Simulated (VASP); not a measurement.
# SbS3 (P4/mmm) in VASP: further runs, part 2 of 2

VASP 6.6.1. Earlier steps stand in the parts before.

**3. Relaxation of cell and atoms, PBE**

Contents of INCAR:

```
SYSTEM = SbS3
PREC = Accurate ; ENCUT = 600
EDIFF = 1E-7 ; ISMEAR = 0
SIGMA = 0.1 ; LREAL = .FALSE.
LASPH = .TRUE. ; NELM = 100
ALGO = Normal ; ISIF = 3
LWAVE = .FALSE. ; LCHARG = .FALSE.
GGA = PE ; IBRION = 2
NSW = 100 ; EDIFFG = -0.01
```

Contents of KPOINTS:

```
regular mesh
0
G
  10 10 14
  0 0 0
```

Contents of POSCAR:

```
SbS3
1.0
    4.6812428753      0.0000000000      0.0000000000
    0.0000000000      4.6812428753      0.0000000000
    0.0000000000      0.0000000000      3.4326011985
Sb S
1 3
Direct
    0.0000000000      0.0000000000      0.0000000000
    0.5000000000      0.5000000000      0.0000000000
    0.0000000000      0.5000000000      0.5000000000
    0.5000000000      0.0000000000      0.5000000000
```

Potentials or basis: VASP PAW PBE potentials, release 64 (Sb, S).

Run with:

```sh
$ cat potpaw_PBE.64/Sb/POTCAR potpaw_PBE.64/S/POTCAR > POTCAR
$ mpirun -np 1 vasp_std > vasp.out
```

OUTCAR:

```text
SYSTEM = SbS3
   PREC = Accurate
   ENCUT = 600
   EDIFF = 1E-7
   ISMEAR = 0
   LREAL = .FALSE.
   LASPH = .TRUE.
   NELM = 100
   ISIF = 3
   GGA = PE
   IBRION = 2
   NSW = 100
   EDIFFG = -0.01

 ion  position               nearest neighbor table
   1  0.000  0.000  0.000-   3 2.90   4 2.90   3 2.90   4 2.90   3 2.90   3 2.90   4 2.90   4 2.90

   2  0.500  0.500  0.000-
   3  0.000  0.500  0.500-   1 2.90   1 2.90   1 2.90   1 2.90
   4  0.500  0.000  0.500-   1 2.90   1 2.90   1 2.90   1 2.90

  LATTYP: Found a simple tetragonal cell.
 ALAT       =     4.6812428753
 C/A-ratio  =     0.7332670596

  Lattice vectors:

 A1 = (   4.6812428753,   0.0000000000,   0.0000000000)
 A2 = (   0.0000000000,   4.6812428753,   0.0000000000)
 A3 = (   0.0000000000,   0.0000000000,   3.4326011985)

Analysis of symmetry for initial positions (statically):
=====================================================================
 Subroutine PRICEL returns:
 Original cell was already a primitive cell.

 Routine SETGRP: Setting up the symmetry group for a
 simple tetragonal supercell.

 Subroutine GETGRP returns: Found 16 space group operations
 (whereof 16 operations were pure point group operations)
 out of a pool of 16 trial point group operations.

The static configuration has the point symmetry D_4h.

Analysis of symmetry for dynamics (positions and initial velocities):
=====================================================================
 Subroutine PRICEL returns:
 Original cell was already a primitive cell.

 Routine SETGRP: Setting up the symmetry group for a
 simple tetragonal supercell.

 Subroutine GETGRP returns: Found 16 space group operations
 (whereof 16 operations were pure point group operations)
 out of a pool of 16 trial point group operations.

The dynamic configuration has the point symmetry D_4h.

[... 135 lines left out ...]
 Gauss-broadening in eV      SIGMA  =   0.10
  energy-cutoff  :      600.00
  volume of cell :       75.22
 maximum number of plane-waves:      2536
 NGX is ok and might be reduce to    40
   NGX = 19   NGY = 19   NGZ = 13

--------------------------------------- Ionic step        1  -------------------------------------------

 number of electron      23.0000003 magnetization

 Free energy of the ion-electron system (eV)
  ---------------------------------------------------
  ext. energy  EPLUGINS =         0.00000000
  ---------------------------------------------------
  free energy    TOTEN  =       -14.02024395 eV

  energy without entropy =      -14.00725930  energy(sigma->0) =      -14.01375163

------------------------ aborting loop because EDIFF is reached ----------------------------------------

  FORCE on cell =-STRESS in cart. coord.  units (eV):
  Direction    XX          YY          ZZ          XY          YZ          ZX
  --------------------------------------------------------------------------------------
  -------------------------------------------------------------------------------------
  Total       -0.2392158     -0.2392158      0.0246770      0.0000000      0.0000000      0.0000000
  in kB       -5.0951229     -5.0951229      0.5256026      0.0000000      0.0000000      0.0000000
  external PRESSURE =      -3.2215477 kB  Pullay stress =       0.0000000 kB
[... 139 lines left out ...]
--------------------------------------- Ionic step        5  -------------------------------------------

 number of electron      23.0000004 magnetization

 Free energy of the ion-electron system (eV)
  ---------------------------------------------------
  ext. energy  EPLUGINS =         0.00000000
  ---------------------------------------------------
  free energy    TOTEN  =       -14.02118584 eV

  energy without entropy =      -14.00812740  energy(sigma->0) =      -14.01465662

 E-fermi :   7.7282     XC(G=0): -10.7604

 val. band max:        7.7267087417   @ k =   0.5000   0.1000   0.1429
 cond. band min:       7.7284583289   @ k =   0.4000   0.2000   0.4286
 fundamental gap:      0.0017495871
 Fermi energy:         7.7282162650

 k-point     1 :       0.0000    0.0000    0.0000
  band No.  band energies     occupation
      1      -7.9022      2.00000
      2      -4.4434      2.00000
      3      -3.5838      2.00000
      4       0.3044      2.00000
      5       1.1583      2.00000
      6       1.1583      2.00000
      7       4.1573      2.00000
      8       4.8141      2.00000
      9       4.8141      2.00000
     10       6.9445      2.00000
     11       8.2215      0.00000
     12       9.2602      0.00000
     13       9.2602      0.00000
     14      11.5364      0.00000
[... 401 lines left out ...]
      2      -4.8223      2.00000
      3      -3.7049      2.00000
      4      -0.4585      2.00000
      5       1.4494      2.00000
      6       2.5642      2.00000
      7       4.1112      2.00000
      8       4.2865      2.00000
      9       5.5793      2.00000
     10       6.4324      2.00000
     11       7.7354      0.91931
     12       8.6940      0.00000
     13       9.0895      0.00000
     14      10.7965      0.00000
     15      11.7422      0.00000

 [... further k-points ...]
[... 5 lines left out ...]
  --------------------------------------------------------------------------------------
  -------------------------------------------------------------------------------------
  Total       -0.0012970     -0.0012970     -0.0047662      0.0000000      0.0000000      0.0000000
  in kB       -0.0277377     -0.0277377     -0.1019324      0.0000000      0.0000000      0.0000000
  external PRESSURE =      -0.0524693 kB  Pullay stress =       0.0000000 kB
[... 19 lines left out ...]
  FREE ENERGIE OF THE ION-ELECTRON SYSTEM (eV)
  ---------------------------------------------------
  free  energy   TOTEN  =       -14.0211858372 eV

  energy  without entropy=      -14.0081273980  energy(sigma->0) =      -14.01465662

 reached required accuracy - stopping structural energy minimisation
```

OSZICAR:

```text
N       E                     dE             d eps       ncg     rms          rms(c)
DAV:   1     0.136803135098E+03    0.13680E+03   -0.10307E+04  5040   0.143E+03
DAV:   2    -0.529987361601E+01   -0.14210E+03   -0.14009E+03  6955   0.225E+02
DAV:   3    -0.143387072521E+02   -0.90388E+01   -0.89021E+01  6230   0.660E+01
[... 41 lines left out ...]
DAV:   3    -0.140211878124E+02    0.16207E-04   -0.35075E-05  5848   0.353E-02    0.866E-03
DAV:   4    -0.140211863703E+02    0.14422E-05   -0.42243E-06  6589   0.125E-02    0.450E-03
DAV:   5    -0.140211860398E+02    0.33048E-06   -0.33767E-07  4667   0.382E-03    0.187E-03
DAV:   6    -0.140211858375E+02    0.20233E-06   -0.42918E-08  2688   0.148E-03    0.283E-04
DAV:   7    -0.140211858372E+02    0.30741E-09   -0.72712E-09  2639   0.600E-04
   5 F= -.14021186E+02 E0= -.14014657E+02  d E =-.217747E-03
```

Wall time 16 min (1 thread of AMD EPYC 7R13, shared host); peak memory 0.34 GiB.

What came out:

- Free energy: -14.0212 eV
- Relaxed volume: 18.73 Å³/atom
- Relaxed cell: a = 4.664 Å, b = 4.664 Å, c = 3.444 Å, α = 90.00°, β = 90.00°, γ = 90.00°
- Space group after relaxing (to 0.05 Å): P4/mmm (No. 123)
- Energy gained by relaxing: 0.2 meV/atom
- Ionic steps: 5
- Pressure after relaxing: 0.0 GPa

Step by step:
| step | energy change (eV) | largest force (eV/Å) | pressure (GPa) | volume (Å³) |
| --- | --- | --- | --- | --- |
| 1 | 0.0000 | 0.0000 | -0.32 | 75.22 |
| 2 | -0.0007 | 0.0000 | 0.10 | 74.81 |
| 3 | -0.0007 | 0.0000 | 0.12 | 74.80 |
| 4 | -0.0009 | 0.0000 | 0.04 | 74.87 |
| 5 | -0.0009 | 0.0000 | -0.01 | 74.92 |

Final structure:
```yaml
crystal:
  lattice:
    - [4.66362, 0.00000, 0.00000]
    - [0.00000, 4.66362, 0.00000]
    - [0.00000, 0.00000, 3.44447]
  atoms:
    - { symbol: Sb, position: [0.00000, 0.00000, 0.00000] }
    - { symbol: S, position: [0.50000, 0.50000, 0.00000] }
    - { symbol: S, position: [0.00000, 0.50000, 0.50000] }
    - { symbol: S, position: [0.50000, 0.00000, 0.50000] }
```

Caveat: spin-orbit coupling is left out, which moves the levels of the heavy elements.
